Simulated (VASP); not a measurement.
# GaP (F-43m) in VASP: elastic constants with r2SCAN

Aim: the elastic constants of GaP with r2SCAN.

Program: VASP 6.6.1. These are calculated values, not measurements. Logs are shortened: lines on timing, memory, paths and dates and some standing lists are left out, and cuts for length are marked.

**1. The cell of the first run**

The structure is cubic, space group F-43m (No. 216). The conventional cell has a = 5.412 Å, b = 5.412 Å, c = 5.412 Å, α = 90.00°, β = 90.00°, γ = 90.00°. Ga (site symmetry -43m) has 4 P at 2.34 Å within 3.1 Å. Within 3.1 Å of P (site symmetry -43m) lie 4 Ga at 2.34 Å.

**2. Elastic constants, r2SCAN**

Input file INCAR:

```
ALGO = Normal
EDIFF = 1E-8
ENCUT = 600
IBRION = 6
ISIF = 3
ISMEAR = 0
LASPH = T
LCHARG = F
LMIXTAU = T
LREAL = F
LWAVE = F
METAGGA = R2SCAN
NBANDS = 16
NELM = 80
NFREE = 2
NSW = 1
POTIM = 0.015
PREC = Accurate
SIGMA = 0.01
```

Input file KPOINTS:

```
k-points
0
Gamma
  8 8 8
```

Input file POSCAR:

```
GaP
1.0
    0.0000000000      2.7059197822      2.7059197822
    2.7059197822      0.0000000000      2.7059197822
    2.7059197822      2.7059197822      0.0000000000
Ga P
1 1
Direct
    0.0000000000      0.0000000000      0.0000000000
    0.7500000000      0.7500000000      0.7500000000
```

Potentials or basis: VASP PAW PBE potentials, release 64 (Ga_d, P).

The run is started by

```console
$ cat potpaw_PBE.64/Ga_d/POTCAR potpaw_PBE.64/P/POTCAR > POTCAR
$ mpirun -np 1 vasp_std > vasp.out
```

OUTCAR:

```text
EDIFF = 1E-8
   ENCUT = 600
   IBRION = 6
   ISIF = 3
   ISMEAR = 0
   LASPH = T
   LREAL = F
   METAGGA = R2SCAN
   NELM = 80
   NFREE = 2
   NSW = 1
   POTIM = 0.015
   PREC = Accurate

 ion  position               nearest neighbor table
   1  0.000  0.000  0.000-   2 2.34   2 2.34   2 2.34   2 2.34
   2  0.750  0.750  0.750-   1 2.34   1 2.34   1 2.34   1 2.34

  LATTYP: Found a face centered cubic cell.
 ALAT       =     5.4118395644

  Lattice vectors:

 A1 = (   0.0000000000,   2.7059197822,   2.7059197822)
 A2 = (   2.7059197822,   0.0000000000,   2.7059197822)
 A3 = (   2.7059197822,   2.7059197822,   0.0000000000)

Analysis of symmetry for initial positions (statically):
=====================================================================
 Subroutine PRICEL returns:
 Original cell was already a primitive cell.

 Routine SETGRP: Setting up the symmetry group for a
 face centered cubic supercell.

 Subroutine GETGRP returns: Found 24 space group operations
 (whereof 24 operations were pure point group operations)
 out of a pool of 48 trial point group operations.

The static configuration has the point symmetry T_d .

Analysis of symmetry for dynamics (positions and initial velocities):
=====================================================================
 Subroutine PRICEL returns:
 Original cell was already a primitive cell.

 Routine SETGRP: Setting up the symmetry group for a
 face centered cubic supercell.

 Subroutine GETGRP returns: Found 24 space group operations
 (whereof 24 operations were pure point group operations)
 out of a pool of 48 trial point group operations.

The dynamic configuration has the point symmetry T_d .

 Subroutine INISYM returns: Found 24 space group operations
 (whereof 24 operations are pure point group operations),
 and found     1 'primitive' translations

----------------------------------------------------------------------------------------

                                     Primitive cell

  volume of cell :      39.6255

  direct lattice vectors                    reciprocal lattice vectors
     0.000000000  2.705919782  2.705919782    -0.184780053  0.184780053  0.184780053
     2.705919782  0.000000000  2.705919782     0.184780053 -0.184780053  0.184780053
     2.705919782  2.705919782  0.000000000     0.184780053  0.184780053 -0.184780053

  length of vectors
     3.826748455  3.826748455  3.826748455     0.320048440  0.320048440  0.320048440

  position of ions in fractional coordinates (direct lattice)
     0.000000000  0.000000000  0.000000000
     0.750000000  0.750000000  0.750000000

  ion indices of the primitive-cell ions
   primitive index   ion index
                 1           1
                 2           2

----------------------------------------------------------------------------------------

 KPOINTS: k-points

Automatic generation of k-mesh.
 Grid dimensions read from file:
 generate k-points for:    8    8    8

 Generating k-lattice:

  Cartesian coordinates                     Fractional coordinates (reciprocal lattice)
    -0.023097507  0.023097507  0.023097507     0.125000000  0.000000000  0.000000000
     0.023097507 -0.023097507  0.023097507     0.000000000  0.125000000  0.000000000
     0.023097507  0.023097507 -0.023097507     0.000000000  0.000000000  0.125000000

  Length of vectors
     0.040006055  0.040006055  0.040006055

  Shift w.r.t. Gamma in fractional coordinates (k-lattice)
     0.000000000  0.000000000  0.000000000

 Subroutine IBZKPT returns following result:
 ===========================================

 Found     29 irreducible k-points:

 Following reciprocal coordinates:
            Coordinates               Weight
  0.000000  0.000000  0.000000      1.000000
  0.125000  0.000000  0.000000      8.000000
  0.250000  0.000000  0.000000      8.000000
[... 47 lines left out ...]
   ISYM   =      2    0-nonsym 1-usesym 2-fastsym
   POTIM  = 0.0150    time-step for ionic-motion
   TEBEG  =    0.0;   TEEND  =   0.0 temperature during run
   PSTRESS=    0.0 pullay stress
   NELECT =      18.0000    total number of electrons
   NUPDOWN=      -1.0000    fix difference up-down
   EMIN   =  10.00;   EMAX   =-10.00  energy-range for DOS
   EFERMI =   0.00;   METHOD = LEGACY
   ISMEAR =     0;   SIGMA  =   0.01  broadening in eV -4-tet -1-fermi 0-gaus
   EFERMI_NEDOS =   21; number of points for ismear=-14 and -15
   IALGO  =     38    algorithm
   IMIX   =      4    mixing-type and parameters
     AMIX     =   0.40;   BMIX     =  1.00
     AMIX_MAG =   1.60;   BMIX_MAG =  1.00
  volume/ion in A,a.u.               =      19.81       133.70
  Fermi-wavevector in a.u.,A,eV,Ry     =   1.258464  2.378152 21.547972  1.583731
  Thomas-Fermi vector in A             =   2.392072
   LORBIT       =      0    0 simple, 1 ext, 2 COOP (PROOUT), +10 PAW based schemes
   METAGGA = R2SCAN    functional components
   LHFCALC =     F    Hartree Fock is set to
   AEXX    =    0.0000 exact exchange contribution
   IVDW    =     0    specifies the selected vdW correction
   LEPSILON=     F    determine dielectric tensor
   LRPA    =     F    only Hartree local field effects (RPA)
 finite differences with symmetry
 non-spin polarized calculation
 Gauss-broadening in eV      SIGMA  =   0.01
  energy-cutoff  :      600.00
  volume of cell :       39.63
 maximum number of plane-waves:      1363
   NGX = 15   NGY = 15   NGZ = 15

--------------------------------------- Ionic step        1  -------------------------------------------

 number of electron      18.0000008 magnetization

 Free energy of the ion-electron system (eV)
  ---------------------------------------------------
  ext. energy  EPLUGINS =         0.00000000
  ---------------------------------------------------
  free energy    TOTEN  =       -21.45902631 eV

  energy without entropy =      -21.45902631  energy(sigma->0) =      -21.45902631

------------------------ aborting loop because EDIFF is reached ----------------------------------------

  FORCE on cell =-STRESS in cart. coord.  units (eV):
  Direction    XX          YY          ZZ          XY          YZ          ZX
  --------------------------------------------------------------------------------------
  -------------------------------------------------------------------------------------
  Total        0.4856107      0.4856107      0.4856107      0.0000000      0.0000000     -0.0000000
  in kB       19.6346900     19.6346900     19.6346900      0.0000000      0.0000000     -0.0000000
  external PRESSURE =      19.6346900 kB  Pullay stress =       0.0000000 kB
[... 89 lines left out ...]
  FREE ENERGIE OF THE ION-ELECTRON SYSTEM (eV)
  ---------------------------------------------------
  free  energy   TOTEN  =       -21.4475198475 eV

  energy  without entropy=      -21.4475198475  energy(sigma->0) =      -21.44751985

[... ionic steps 4 to 14 ...]

--------------------------------------- Ionic step       15  -------------------------------------------

 number of electron      18.0000004 magnetization

------------------------ aborting loop because EDIFF is reached ----------------------------------------
[... 67 lines left out ...]
--------------------------------------- Ionic step       17  -------------------------------------------

 number of electron      18.0000007 magnetization

 Free energy of the ion-electron system (eV)
  ---------------------------------------------------
  ext. energy  EPLUGINS =         0.00000000
  ---------------------------------------------------
  free energy    TOTEN  =       -21.45780804 eV

  energy without entropy =      -21.45780804  energy(sigma->0) =      -21.45780804

 E-fermi :   4.8206     XC(G=0): -10.6536

 val. band max:        4.7316216152   @ k =   0.0000   0.0000   0.0000
 cond. band min:       6.5452286267   @ k =   0.0000   0.5000   0.5000
 fundamental gap:      1.8136070115
 Fermi energy:         4.8205784424

 k-point     1 :       0.0000    0.0000    0.0000
  band No.  band energies     occupation
      1     -10.3461      2.00000
      2     -10.3440      2.00000
      3     -10.3412      2.00000
      4     -10.2232      2.00000
      5     -10.2232      2.00000
      6      -8.5052      2.00000
[... 433 lines left out ...]
      3     -10.2946      2.00000
      4     -10.2291      2.00000
      5     -10.2149      2.00000
      6      -5.8448      2.00000
[... 8 lines left out ...]
     15      17.4222      0.00000
     16      18.0811      0.00000

 [... further k-points ...]

------------------------ aborting loop because EDIFF is reached ----------------------------------------

  FORCE on cell =-STRESS in cart. coord.  units (eV):
  Direction    XX          YY          ZZ          XY          YZ          ZX
  --------------------------------------------------------------------------------------
  -------------------------------------------------------------------------------------
  Total        0.4857782      0.4885533      0.4885533      0.0000000     -0.1239741      0.0000000
  in kB       19.6414641     19.7536701     19.7536701      0.0000000     -5.0126431      0.0000000
  external PRESSURE =      19.7162681 kB  Pullay stress =       0.0000000 kB
[... 17 lines left out ...]
  FREE ENERGIE OF THE ION-ELECTRON SYSTEM (eV)
  ---------------------------------------------------
  free  energy   TOTEN  =       -21.4578080373 eV

  energy  without entropy=      -21.4578080373  energy(sigma->0) =      -21.45780804

 INTERNAL STRAIN TENSORS FROM STRAINED CELLS
 ============================================

 INTERNAL STRAIN TENSOR FOR ION    1 for displacements in x,y,z  (eV/Angst):
          X           Y           Z          XY          YZ          ZX
  --------------------------------------------------------------------------------
  x    -0.00000     0.00000     0.00000     0.00000    -8.28396    -0.00000
  y    -0.00000    -0.00000     0.00000     0.00000     0.00000    -8.28406
  z     0.00000     0.00000     0.00000    -8.28272    -0.00000     0.00000

 INTERNAL STRAIN TENSORS FROM DISPLACED ATOMS
 ============================================

 INTERNAL STRAIN TENSOR FOR ION    1 for displacements in x,y,z  (eV/Angst):
          X           Y           Z          XY          YZ          ZX
  --------------------------------------------------------------------------------
  x     0.00000    -0.00000    -0.00000     0.00000    -8.32002     0.00000
  y    -0.00000     0.00000    -0.00000     0.00000     0.00000    -8.32002
  z    -0.00000    -0.00000     0.00000    -8.32002     0.00000     0.00000

 INTERNAL STRAIN TENSOR FOR ION    2 for displacements in x,y,z  (eV/Angst):
          X           Y           Z          XY          YZ          ZX
  --------------------------------------------------------------------------------
  x     0.00000    -0.00000    -0.00000     0.00000     8.24927     0.00000
  y    -0.00000     0.00000    -0.00000     0.00000     0.00000     8.24927
  z    -0.00000    -0.00000     0.00000     8.24927     0.00000     0.00000

 Eigenvectors and eigenvalues of the dynamical matrix
 ----------------------------------------------------

   1 f  =   11.130459 THz    69.934737 2PiTHz  371.272151 cm-1    46.031859 meV
             X         Y         Z           dx          dy          dz
      0.000000  0.000000  0.000000     0.000000    0.560611    0.000000
      4.058880  4.058880  4.058880     0.000000   -0.828079    0.000000
[... 21 lines left out ...]
   6 f/i=    0.080420 THz     0.505291 2PiTHz    2.682509 cm-1     0.332589 meV
             X         Y         Z           dx          dy          dz
      0.000000  0.000000  0.000000     0.000000    0.000000    0.828079
      4.058880  4.058880  4.058880     0.000000    0.000000    0.560611

--------------------------------------------------------------------------------------------------------

 ELASTIC MODULI CONTR FROM IONIC RELAXATION (kBar)
 Direction    XX          YY          ZZ          XY          YZ          ZX
 --------------------------------------------------------------------------------
 XX          -0.0000     -0.0000     -0.0000      0.0000      0.0000      0.0000
 YY          -0.0000     -0.0000     -0.0000      0.0000      0.0000      0.0000
 ZZ          -0.0000     -0.0000     -0.0000     -0.0000      0.0000      0.0000
 XY           0.0000      0.0000     -0.0000   -253.7420     -0.0000      0.0000
 YZ           0.0000      0.0000      0.0000     -0.0000   -253.7420      0.0000
 ZX           0.0000      0.0000      0.0000      0.0000      0.0000   -253.7420
 --------------------------------------------------------------------------------

 TOTAL ELASTIC MODULI (kBar)
 Direction    XX          YY          ZZ          XY          YZ          ZX
 --------------------------------------------------------------------------------
 XX        1506.9180    675.4075    675.4075      0.0000     -0.0000      0.0000
 YY         675.4075   1506.9180    675.4075      0.0000      0.0000      0.0000
 ZZ         675.4075    675.4075   1506.9180     -0.0000      0.0000      0.0000
 XY           0.0000      0.0000     -0.0000    763.9637     -0.0000      0.0000
 YZ          -0.0000      0.0000      0.0000     -0.0000    763.9637      0.0000
 ZX           0.0000      0.0000      0.0000      0.0000      0.0000    763.9637
 --------------------------------------------------------------------------------
```

Wall time 1.7 h (1 thread of Oxide Virtual Turin-like, shared host); peak memory 0.33 GiB.

Results:

* Elastic constants C11, C12, C44: 153, 70, 76 GPa
* Voigt bulk modulus: 97 GPa
* Highest phonon frequency at Γ, LO-TO splitting left out: 371 cm⁻¹

Phonon frequencies in cm⁻¹ (negative: imaginary):
```csv
q point,frequencies
"(0.000, 0.000, 0.000)",-3 -3 -3 371 371 371
```

Elastic tensor in Voigt notation (GPa, in the Cartesian axes of the cell as first typed):
```
153  70  70   0   0   0
 70 153  70   0   0   0
 70  70 153   0   0   0
  0   0   0  76   0   0
  0   0   0   0  76   0
  0   0   0   0   0  76
```

Clamped-ion elastic tensor (GPa):
```
153  70  70   0   0   0
 70 153  70   0   0   0
 70  70 153   0   0   0
  0   0   0 102   0   0
  0   0   0   0 102   0
  0   0   0   0   0 102
```

Note on the elastic constants: the cell is under a pressure of 2.0 GPa, the mean of the first three numbers on the first "in kB" line of OUTCAR. VASP's IBRION = 6 tables leave the pressure out of the nine constants of the upper-left block (C11, C12, …, C33). This is a convention, and it matters only for a stressed cell: the moduli and the test of stability need the slopes of stress against strain, which include it. So 2.0 GPa was added to those nine, and the others, such as C44, are unchanged. That makes C11 153 GPa in place of 151, and the Voigt bulk modulus 97 GPa in place of 95. The table in the OUTCAR excerpt is as VASP printed it.

Caveat: the cell is under stress, which shifts elastic constants; the PAW data sets were made with another functional, which shifts forces and pressure a little.
